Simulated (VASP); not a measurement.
Set up this calculation in VASP 6.6.1, as the native input.

```
Task                   : single point
Functional             : PBE
Potentials or basis    : VASP PAW PBE potentials, release 64 (Ga_d, O)
Cutoff                 : 600 eV
k mesh                 : 6 × 6 × 6
Occupations            : gaussian, width 0.05 eV
Spin                   : no spin polarisation
Dipole correction      : no
Further INCAR settings : ALGO = Normal; EDIFF = 1e-06; NBANDS = 55
```

The structure of Ga2O3 lies in POSCAR:

```
Ga2O3
1.0
    2.5287245564      1.4599598033      4.5410352127
   -2.5287245564      1.4599598033      4.5410352127
    0.0000000000     -2.9199196066      4.5410352127
Ga O
4 6
Direct
    0.3613741065      0.3613741065      0.3613741065
    0.1496365987      0.1496365987      0.1496365987
    0.6386258935      0.6386258935      0.6386258935
    0.8503634013      0.8503634013      0.8503634013
    0.5546113592      0.9482646928      0.2470327994
    0.2470327994      0.5546113592      0.9482646928
    0.9482646928      0.2470327994      0.5546113592
    0.4453886408      0.0517353072      0.7529672006
    0.7529672006      0.4453886408      0.0517353072
    0.0517353072      0.7529672006      0.4453886408
```

The input as run:

INCAR

```
SYSTEM = Ga2O3
  PREC = Accurate
  ENCUT = 600
  EDIFF = 1E-6
  ISMEAR = 0
  SIGMA = 0.05
  LREAL = .FALSE.
  LASPH = .TRUE.
  NELM = 120
  ALGO = Normal
  ISIF = 2
  LWAVE = .FALSE.
  LCHARG = .FALSE.
  GGA = PE
  NBANDS = 55
  GGA_COMPAT = .FALSE.
```

KPOINTS

```
regular mesh
0
G
  6 6 6
  0 0 0
```

Potentials or basis: VASP PAW PBE potentials, release 64 (Ga_d, O).

Command:

```sh
$ cat potpaw_PBE.64/Ga_d/POTCAR potpaw_PBE.64/O/POTCAR > POTCAR
$ mpirun -np 1 vasp_std > vasp.out
```

It gave:

| Property | Result |
| --- | --- |
| Pressure | 1.0 GPa |
| Largest force | 0.447 eV/Å |
| Band gap on the k mesh | 2.39 eV (least direct gap 2.62 eV) |

Run time: 7.9 min on 1 thread of Oxide Virtual Turin-like Processor, with other jobs on the host, peak memory 0.39 GiB.
